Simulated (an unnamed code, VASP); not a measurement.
# Two plane-wave programs on MgO

INCAR

```
SYSTEM = MgO
PREC = Accurate
ENCUT = 600
EDIFF = 1E-6
ISMEAR = 0
SIGMA = 0.02
LREAL = .False.
LASPH = .True.
NELM = 120
ALGO = Normal
ISIF = 2
LWAVE = .False.
LCHARG = .True.
GGA = CA
LELF = .True.
LVHAR = .True.
NBANDS = 11
GGA_COMPAT = .False.
```

File KPOINTS:

```
regular mesh
0
Gamma
  10 10 10
  0 0 0
```

Contents of POSCAR:

```
MgO
1.0
    0.0000000000      2.0803236700      2.0803236700
    2.0803236700      0.0000000000      2.0803236700
    2.0803236700      2.0803236700      0.0000000000
Mg O
1 1
Direct
    0.0000000000      0.0000000000      0.0000000000
    0.5000000000      0.5000000000      0.5000000000
```

Input for the unnamed code:

```yaml
crystal:
  lattice:
    - [0.0, 2.08032367, 2.08032367]
    - [2.08032367, 0.0, 2.08032367]
    - [2.08032367, 2.08032367, 0.0]
  atoms:
    - { symbol: Mg, position: [0.0, 0.0, 0.0] }
    - { symbol: O, position: [0.5, 0.5, 0.5] }
basis:
  ecutwfc: 420
kpoints:
  mp_grid: { grid: [10, 10, 10] }
  band_path:
    path:
      - [[0.0, 0.0, 0.0], [0.5, 0.0, 0.5], [0.625, 0.25, 0.625]]
      - [[0.375, 0.375, 0.75], [0.0, 0.0, 0.0], [0.5, 0.5, 0.5], [0.5, 0.25, 0.75], [0.5, 0.0, 0.5]]
    npoints: 10
hamiltonian:
  xc: lda
  pseudopotentials: { kind: paw, paw: { folder: soft_1 } }
scf:
  occupations: { method: gaussian, width: 0.02 }
  n_extra_bands: 7
output:
  forces: true
  stress: true
  eigenvalues: true
```

Alike in both runs: task single point; functional LDA; k mesh 10 × 10 × 10; occupations gaussian, width 0.02 eV; no spin polarisation.

|  | VASP | unnamed code |
| --- | --- | --- |
| version | VASP 6.6.1 | unnamed code |
| potentials or method | VASP PAW LDA potentials, release 64 (Mg, O), cutoff 600 eV | scalar-relativistic, plane waves, PAW |
| valence electrons in the cell | 8 | 16 |

VASP gave:

```
gap on the k mesh at the Fermi level (eV) : 5.03
least direct gap on the mesh (eV)         : 5.03
pressure (GPa)                            : -2.1
```

Estimate the unnamed code's values.

gap on the k mesh at the Fermi level (eV): 5.03; least direct gap on the mesh (eV): 5.03; pressure (GPa): 0.0.

LDA's correlation is that of Perdew and Zunger in VASP and of Perdew and Wang (1992) in the unnamed code. VASP's potentials hold 8 valence electrons a cell and the unnamed code's 16, so a difference there can come from the potentials and not from the codes.

Cost of the runs:

- unnamed code: 0.6 s of wall time on 4 threads of an Intel Xeon Platinum 8488C (Sapphire Rapids), started by `dft run input.yaml --threads 4 --pin off --max-ram 12288MiB --backend cpu --events-out ev --progress --plain --runs-dir out`.

Each time is that of a single run on a shared host, so it is rough. A time includes anything else that the run computed. The unnamed code was a development build.
